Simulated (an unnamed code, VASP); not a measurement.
**YbN in VASP and in the unnamed code**

```
CELL_PARAMETERS angstrom
0.00000 2.61515 2.61515
2.61515 0.00000 2.61515
2.61515 2.61515 0.00000
ATOMIC_POSITIONS crystal
Yb 0.00000 0.00000 0.00000
N 0.25000 0.25000 0.25000
```

Alike in both runs: task single point; functional PBE; k mesh 8 × 8 × 8; occupations gaussian, width 0.05 eV; collinear spin; Hubbard terms Yb f U = 6.0 eV.

|  | VASP | unnamed code |
| --- | --- | --- |
| version | VASP 6.6.1 | unnamed code |
| potentials or method | VASP PAW PBE potentials, release 64 (Yb, N) | scalar-relativistic, plane waves, PAW |
| plane-wave cutoff (eV) | 520 | 420 |
| valence electrons in the cell | 29 | 29 |

```tsv
	VASP	unnamed code	unnamed code less VASP
pressure (GPa)	-1.3	-4.4	-3.09
traceless stress, the component that is largest in VASP (GPa)	0.00	-0.12	-0.121
net moment per atom (μB)	0.50	0.50	0.000
size of the moment on the site where the two differ most (μB)	0.54	0.98	+0.441
```

Site moments also hang on the region over which each program counts them. The programs project onto different local orbitals, so the same U acts differently, and such runs can settle in different states. The unnamed code's warnings: symmetry narrowed by occupation matrices.

Spin-orbit coupling is off throughout.

Run times:

- unnamed code: 8.9 s of wall time on 2 threads of an Arm Neoverse V2, started by `dft run input.yaml --threads 2 --pin off --max-ram 2662MiB --backend cpu --events-out ev --progress --plain --runs-dir out`.

Each run was timed once on a host shared with other jobs, which can slow it. A time includes anything else that the run computed. The unnamed code was a development build.
